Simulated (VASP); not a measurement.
Set up this calculation in VASP 6.6.1, as the native input.

- Task: single point
- Functional: PBE
- Potentials or basis: VASP PAW PBE potentials, release 64 (In_d, Ga_d, As)
- Cutoff: 500 eV
- k mesh: 3 × 3 × 3
- Occupations: gaussian, width 0.1 eV
- Spin: no spin polarisation
- Dipole correction: no
- Further INCAR settings: ALGO = Normal; EDIFF = 1e-06; NBANDS = 36

The structure of In2GaAs3 lies in POSCAR:

```
In2GaAs3
1.0
    2.8839360068      1.6650412298      5.5093122653
   -2.8839360068      1.6650412298      5.5093122653
    0.0000000000     -3.3300824597      5.5093122653
In Ga As
2 1 3
Direct
    0.8158497318      0.8158497318      0.8158497318
    0.1841502682      0.1841502682      0.1841502682
    0.0000000000      0.0000000000      0.0000000000
    0.5000000000      0.5000000000      0.0000000000
    0.0000000000      0.5000000000      0.5000000000
    0.5000000000      0.0000000000      0.5000000000
```

The cell was generated, and may not be a known phase.

The input as run:

INCAR

```
  PREC = Accurate
  ENCUT = 500
  EDIFF = 1E-6
  ISMEAR = 0
  SIGMA = 0.1
  LREAL = False
  LASPH = True
  NELM = 120
  ALGO = Normal
  ISIF = 2
  LWAVE = False
  LCHARG = True
  GGA = PE
  LELF = True
  LVHAR = True
  NBANDS = 36
  GGA_COMPAT = False
```

KPOINTS

```
Automatic mesh
0
Gamma
  3 3 3
```

Potentials or basis: VASP PAW PBE potentials, release 64 (In_d, Ga_d, As).

The run is started by

```console
$ cat potpaw_PBE.64/In_d/POTCAR potpaw_PBE.64/Ga_d/POTCAR potpaw_PBE.64/As/POTCAR > POTCAR
$ mpirun -np 1 vasp_std > vasp.out
```

It gave:

```
Pressure               : 0.1 GPa
Largest force          : 0.023 eV/Å
Band gap on the k mesh : 0.04 eV
```

Caveat: the k points lie up to 0.44 Å⁻¹ apart; semilocal functionals underestimate gaps, and a narrow one can read as zero; spin-orbit coupling is left out, which moves the levels of the heavy elements.

It took 100 s on 1 thread of Intel Xeon 8259CL, on a shared host, peak memory 0.32 GiB.
